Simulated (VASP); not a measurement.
# LaSeBr in VASP: notebook, part 2 of 2

VASP 6.6.1. Earlier steps stand in the parts before.

### 3 Single point, PBE+D3(BJ), collinear spin, zero start

This run uses another cell than the first one.

File INCAR:

```
  PREC = Accurate
  ENCUT = 400
  EDIFF = 1E-6
  ISMEAR = 0
  SIGMA = 0.02
  LREAL = False
  LASPH = True
  NELM = 200
  ALGO = Normal
  ISIF = 2
  LWAVE = False
  LCHARG = False
  ISPIN = 2
  MAGMOM = 0 0 0
  LORBIT = 11
  LMAXMIX = 6
  LDIPOL = True
  IDIPOL = 3
  DIPOL = 0.5 0.5 0.500
  GGA = PE
  IVDW = 12
  NBANDS = 23
  GGA_COMPAT = False
  NELMDL = -8
```

File KPOINTS:

```
regular mesh
0
Gamma
  9 9 1
```

File POSCAR:

```
LaSeBr
1.0
    4.0474279980      0.0000000000      0.0000000000
   -2.0237139990      3.5051754662      0.0000000000
    0.0000000000      0.0000000000     32.0000000000
La Se Br
1 1 1
Direct
    0.0000000000      0.0000000000      0.5043707735
    0.3333333333      0.6666666667      0.5556906314
    0.3333333333      0.6666666667      0.4399385951
```

Potentials or basis: VASP PAW PBE potentials, release 64 (La, Se, Br).

The run is started by

```bash
$ cat potpaw_PBE.64/La/POTCAR potpaw_PBE.64/Se/POTCAR potpaw_PBE.64/Br/POTCAR > POTCAR
$ mpirun -np 1 vasp_std > vasp.out
```

OUTCAR:

```text
PREC = Accurate
   ENCUT = 400
   EDIFF = 1E-6
   ISMEAR = 0
   LREAL = False
   LASPH = True
   NELM = 200
   ISIF = 2
   ISPIN = 2
   LORBIT = 11
   GGA = PE
   IVDW = 12
   NELMDL = -8
 IVDW          = 12

 ion  position               nearest neighbor table
   1  0.000  0.000  0.504-   2 2.86   2 2.86   2 2.86   3 3.12   3 3.12   3 3.12
   2  0.333  0.667  0.556-   1 2.86   1 2.86   1 2.86
   3  0.333  0.667  0.440-   1 3.12   1 3.12   1 3.12

  LATTYP: Found a hexagonal cell.
 ALAT       =     4.0474279980
 C/A-ratio  =     7.9062555321
[... 847 lines left out ...]
      direct lattice vectors                 reciprocal lattice vectors
     4.047427998  0.000000000  0.000000000     0.247070485  0.142646211  0.000000000
    -2.023713999  3.505175466  0.000000000     0.000000000  0.285292422  0.000000000
     0.000000000  0.000000000 32.000000000     0.000000000  0.000000000  0.031250000

 POSITION                                       TOTAL-FORCE (eV/Angst)
 -----------------------------------------------------------------------------------
      0.00000      0.00000     16.13986         0.000000      0.000000     -0.008402
     -0.00000      2.33678     17.78210        -0.000000      0.000000      0.002165
     -0.00000      2.33678     14.07804        -0.000000     -0.000000      0.006237
 -----------------------------------------------------------------------------------
    total drift:                                0.000000      0.000000     -0.001196

  FREE ENERGIE OF THE ION-ELECTRON SYSTEM (eV)
  ---------------------------------------------------
  free  energy   TOTEN  =       -15.9207188959 eV

  energy  without entropy=      -15.9207188959  energy(sigma->0) =      -15.92071890

 vacuum level on the upper side and lower side of the slab         2.336         1.664

 total charge

# of ion       s       p       d       f       tot
--------------------------------------------------
    1        2.026   5.651   0.716   0.171   8.563
    2        1.462   2.419   0.018   0.000   3.898
    3        1.610   3.265   0.011   0.000   4.886
--------------------------------------------------
tot          5.098  11.335   0.744   0.171  17.347

 magnetization (x)

# of ion       s       p       d       f       tot
--------------------------------------------------
    1       -0.000   0.000  -0.000   0.000  -0.000
    2        0.000   0.000   0.000   0.000   0.000
    3        0.000  -0.000  -0.000   0.000  -0.000
--------------------------------------------------
tot         -0.000   0.000  -0.000   0.000  -0.000
```

OSZICAR:

```text
N       E                     dE             d eps       ncg     rms          rms(c)
DAV:   1     0.239391096260E+03    0.23939E+03   -0.67569E+03  1160   0.622E+02
DAV:   2     0.350685698850E+02   -0.20432E+03   -0.18837E+03  1756   0.175E+02
[... 21 lines left out ...]
DAV:  24    -0.152615168649E+02   -0.15899E-04   -0.35194E-07   989   0.240E-03    0.479E-04
DAV:  25    -0.152615229563E+02   -0.60914E-05   -0.13362E-07   980   0.182E-03    0.342E-04
DAV:  26    -0.152615263727E+02   -0.34164E-05   -0.85768E-08   919   0.147E-03    0.193E-04
DAV:  27    -0.152615283105E+02   -0.19378E-05   -0.63625E-08   914   0.132E-03    0.126E-04
DAV:  28    -0.152615293436E+02   -0.10331E-05   -0.31352E-08   839   0.113E-03    0.102E-04
DAV:  29    -0.152615301109E+02   -0.76729E-06   -0.23972E-08   839   0.880E-04
   1 F= -.15920719E+02 E0= -.15920719E+02  d E =-.628017E-15  mag=     0.0000
```

stdout:

```text
POSCAR found type information on POSCAR LaSeBr
 POSCAR found :  3 types and       3 ions
 scaLAPACK will be used
 LDA part: xc-table for (Slater+PW92), standard interpolation
 POSCAR, INCAR and KPOINTS ok, starting setup
 FFT: planning ... GRIDC
 FFT: planning ... GRID_SOFT
 FFT: planning ... GRID
 WAVECAR not read
 entering main loop
```

Run time: 7.7 min. Hardware: 1 thread of Intel Xeon (Emerald Rapids), shared host; peak memory 0.64 GiB.

What came out:

- Free energy: -15.9207 eV
- Largest force: 0.008 eV/Å
- Band gap on the k mesh: 2.36 eV
- Net moment: 0.00 μB per cell
- Valence electrons inside the program's atomic spheres: La 8.56; Se 3.90; Br 4.89
- Dispersion energy per atom: -0.220 eV

Forces on the atoms (eV/Å):
```
La   0.000  0.000 -0.008
Se   0.000  0.000  0.002
Br   0.000  0.000  0.006
```

Levels at points of the mesh, in eV from the valence-band top:
Spin up:
```
           k point  band 8  band 9  band 10  band 11  band 12  band 13  band 14  band 15  band 16  band 17
(0.00, 0.00, 0.00)   -1.48   -1.48    -0.59    -0.22    -0.22     2.71     3.43     3.56     3.56     3.74
```
Spin down:
| k point | band 10 | band 11 | band 12 | band 13 | band 14 | band 15 |
| --- | --- | --- | --- | --- | --- | --- |
| (0.00, 0.00, 0.00) | -0.59 | -0.22 | -0.22 | 2.71 | 3.43 | 3.56 |

Caveat: spin-orbit coupling is left out, which moves the levels of the heavy elements.

### 4 Single point, PBE+D3(BJ)

This run uses another cell than the first one.

File INCAR:

```
SYSTEM = LaSeBr
PREC = Accurate
ENCUT = 400
EDIFF = 1E-6
ISMEAR = 0
SIGMA = 0.02
LREAL = .False.
LASPH = .True.
NELM = 200
ALGO = Normal
ISIF = 2
LWAVE = .False.
LCHARG = .False.
LDIPOL = .True.
IDIPOL = 3
DIPOL = 0.5 0.5 0.500
GGA = PE
IVDW = 12
NBANDS = 19
GGA_COMPAT = .False.
LMAXMIX = 6
NELMDL = -8
```

File KPOINTS:

```
Automatic mesh
0
Gamma
  9 9 1
  0 0 0
```

File POSCAR:

```
LaSeBr
1.0
    4.2157874049      0.0000000000      0.0000000000
   -2.1078937024      3.6509789896      0.0000000000
    0.0000000000      0.0000000000     32.0000000000
La Se Br
1 1 1
Direct
    0.0000000000      0.0000000000      0.5048293147
    0.3333333333      0.6666666667      0.5536293999
    0.3333333333      0.6666666667      0.4415412854
```

The run is started by

```bash
$ cat potpaw_PBE.64/La/POTCAR potpaw_PBE.64/Se/POTCAR potpaw_PBE.64/Br/POTCAR > POTCAR
$ mpirun -np 1 vasp_std > vasp.out
```

Wall time 3.1 min (1 thread of Intel Xeon 8481C, shared host); peak memory 0.48 GiB.

It converged, with:

```yaml
Free_energy: -16.0005 eV
Largest_force: 0.008 eV/Å
Band_gap_on_the_k_mesh: 2.40 eV
Dispersion_energy_per_atom: -0.202 eV
```

Forces in eV/Å, atoms in the order of the input:
```
La   0.000  0.000 -0.008
Se   0.000  0.000  0.006
Br   0.000  0.000  0.001
```

Levels at points of the mesh, in eV from the valence-band top:
```tsv
k point	band 8	band 9	band 10	band 11	band 12	band 13	band 14	band 15	band 16	band 17
(0.00, 0.00, 0.00)	-1.63	-1.63	-0.47	-0.47	-0.42	2.65	3.33	3.33	3.33	3.47
```

Caveat: spin-orbit coupling is left out, which moves the levels of the heavy elements.

### 5 Single point, PBE+D3(BJ)

This run uses another cell than the first one.

File INCAR:

```
PREC = Accurate
ENCUT = 400
EDIFF = 1E-6
ISMEAR = 0
SIGMA = 0.02
LREAL = False
LASPH = True
NELM = 200
ALGO = Normal
ISIF = 2
LWAVE = False
LCHARG = False
LDIPOL = True
IDIPOL = 3
DIPOL = 0.5 0.5 0.500
GGA = PE
IVDW = 12
NBANDS = 19
GGA_COMPAT = False
LMAXMIX = 6
NELMDL = -8
```

File KPOINTS:

```
Automatic mesh
0
Gamma
  9 9 1
```

File POSCAR:

```
LaSeBr
1.0
    4.2160708312      0.0000000000      0.0000000000
   -2.1080354156      3.6512244440      0.0000000000
    0.0000000000      0.0000000000     32.0000000000
La Se Br
1 1 1
Direct
    0.0000000000      0.0000000000      0.5048297156
    0.3333333333      0.6666666667      0.5536466454
    0.3333333333      0.6666666667      0.4415236390
```

The run is started by

```bash
$ cat potpaw_PBE.64/La/POTCAR potpaw_PBE.64/Se/POTCAR potpaw_PBE.64/Br/POTCAR > POTCAR
$ mpirun -np 1 vasp_std > vasp.out
```

Run time: 2.3 min. Hardware: 1 thread of Intel Xeon 8481C, shared host; peak memory 0.49 GiB.

It converged, with:

```
Free energy                : -16.0005 eV
Largest force              : 0.006 eV/Å
Band gap on the k mesh     : 2.40 eV
Dispersion energy per atom : -0.202 eV
```

Forces on the atoms (eV/Å):
```
La   0.000  0.000 -0.006
Se   0.000  0.000  0.001
Br   0.000  0.000  0.005
```

Levels at points of the mesh, in eV from the valence-band top:
```csv
k point,band 9,band 10,band 11,band 12,band 13,band 14,band 15,band 16
"(0.00, 0.00, 0.00)",-1.63,-0.47,-0.47,-0.42,2.65,3.33,3.33,3.33
```

Caveat: spin-orbit coupling is left out, which moves the levels of the heavy elements.

### 6 Single point, PBE+D3(BJ) (biaxial strain -0.040, then relaxed in part)

File INCAR:

```
SYSTEM = LaSeBr
ALGO = Normal
DIPOL = 0.5 0.5 0.500
EDIFF = 1E-6
ENCUT = 400
GGA = PE
GGA_COMPAT = .FALSE.
IDIPOL = 3
ISIF = 2
ISMEAR = 0
IVDW = 12
LASPH = .TRUE.
LCHARG = .FALSE.
LDIPOL = .TRUE.
LMAXMIX = 6
LREAL = .FALSE.
LWAVE = .FALSE.
NBANDS = 19
NELM = 200
NELMDL = -8
PREC = Accurate
SIGMA = 0.02
```

File KPOINTS:

```
k-points
0
G
  9 9 1
  0 0 0
```

File POSCAR:

```
LaSeBr
1.0
    4.0474279980      0.0000000000      0.0000000000
   -2.0237139990      3.5051754662      0.0000000000
    0.0000000000      0.0000000000     32.0000000000
La Se Br
1 1 1
Direct
    0.0000000000      0.0000000000      0.5043707735
    0.3333333333      0.6666666667      0.5556906314
    0.3333333333      0.6666666667      0.4399385951
```

Potentials or basis: VASP PAW PBE potentials, release 64 (La, Se, Br).

The run is started by

```bash
$ cat potpaw_PBE.64/La/POTCAR potpaw_PBE.64/Se/POTCAR potpaw_PBE.64/Br/POTCAR > POTCAR
$ mpirun -np 1 vasp_std > vasp.out
```

Wall time 1.9 min (1 thread of Intel Xeon 8481C, shared host); peak memory 0.5 GiB.

Results (log left out):

* Free energy: -15.9207 eV
* Largest force: 0.008 eV/Å
* Band gap on the k mesh: 2.36 eV
* Dispersion energy per atom: -0.220 eV

Forces on the atoms (eV/Å):
```
La   0.000  0.000 -0.008
Se   0.000  0.000  0.002
Br   0.000  0.000  0.006
```

Levels at points of the mesh, in eV from the valence-band top:
| k point | band 10 | band 11 | band 12 | band 13 | band 14 | band 15 |
| --- | --- | --- | --- | --- | --- | --- |
| (0.00, 0.00, 0.00) | -0.59 | -0.22 | -0.22 | 2.71 | 3.43 | 3.56 |

Caveat: the cell differs from its parent crystal (biaxial strain -0.040, then relaxed in part); spin-orbit coupling is left out, which moves the levels of the heavy elements.

### 7 Summary

| spin | cell | k mesh | smearing | gap on the mesh (eV) | largest force (eV/Å) |
| --- | --- | --- | --- | --- | --- |
| off | a = 4.203, b = 4.203, c = 32.000 Å, angles 90.0, 90.0, 120.0°, 3 atoms, atomic positions A | 6 × 6 × 1 | gaussian 0.1 eV | 1.49 | 2.44 |
| collinear, zero start | a = 4.047, b = 4.047, c = 32.000 Å, angles 90.0, 90.0, 120.0°, 3 atoms, atomic positions B | 9 × 9 × 1 | gaussian 0.02 eV | 2.36 | 0.01 |
| off | a = 4.216, b = 4.216, c = 32.000 Å, angles 90.0, 90.0, 120.0°, 3 atoms, atomic positions C | 9 × 9 × 1 | gaussian 0.02 eV | 2.40 | 0.01 |
| off | a = 4.216, b = 4.216, c = 32.000 Å, angles 90.0, 90.0, 120.0°, 3 atoms, atomic positions D | 9 × 9 × 1 | gaussian 0.02 eV | 2.40 | 0.01 |
| off | a = 4.047, b = 4.047, c = 32.000 Å, angles 90.0, 90.0, 120.0°, 3 atoms, atomic positions B | 9 × 9 × 1 | gaussian 0.02 eV | 2.36 | 0.01 |

Alike in all rows: task single point; level PBE+D3(BJ); potentials or basis VASP PAW PBE potentials, release 64 (La, Se, Br); cutoff (eV) 400.

Caveats: spin-orbit coupling is left out, which moves the levels of the heavy elements.

Total energies depend on the potentials used, so only differences within one code and one set of settings carry meaning.
